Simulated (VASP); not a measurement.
**SnO: single point with r2SCAN**

The system is SnO.

```
Sn O
1.0
     0.00000    2.70821    2.69874
     2.70821    0.00000    2.69874
     2.70821    2.70821    0.00000
Sn O
1 1
Cartesian
  0.0000 0.0000 0.0000
  1.3541 1.3541 1.3494
```

This cell differs from its parent crystal: uniaxial z strain -0.3%.

```
Program             : VASP 6.6.1
Task                : single point
Functional          : r2SCAN
Potentials or basis : VASP PAW PBE potentials, release 64 (Sn_d, O)
Cutoff              : 660 eV
k mesh              : 8 × 8 × 8
Occupations         : fermi-dirac, width 0.02 eV
Spin                : no spin polarisation
```

The pressure is 0.5 GPa. The band gap on the k mesh is zero (bands 10 and 11 overlap by 0.20 eV).

Levels at points of the mesh, in eV from the Fermi level:
```tsv
k point	band 7	band 8	band 9	band 10	band 11	band 12	band 13	band 14
(0.00, 0.00, 0.00)	-6.52	-4.03	-4.03	-4.02	4.63	4.64	4.64	9.47
(0.50, 0.00, 0.00)	-8.39	-4.47	-4.46	-2.49	1.70	4.76	4.79	8.86
(0.50, 0.50, 0.00)	-8.18	-5.25	-5.25	-0.65	-0.20	5.44	5.44	5.57
(0.50, 0.00, 0.50)	-8.21	-5.23	-5.23	-0.64	-0.18	5.43	5.48	5.57
```

Wall time 2.2 min on 1 thread of Intel(R) Xeon(R) Processor (Emerald Rapids), on a shared host, peak memory 0.22 GiB.

Caveat: the cell differs from its parent crystal (uniaxial z strain -0.3%); the structure was generated, so it needn't be the stable form of SnO; semilocal functionals underestimate gaps, and a narrow one can read as zero; the PAW data sets were made with another functional, which shifts forces and pressure a little; spin-orbit coupling is left out, which moves the levels of the heavy elements.
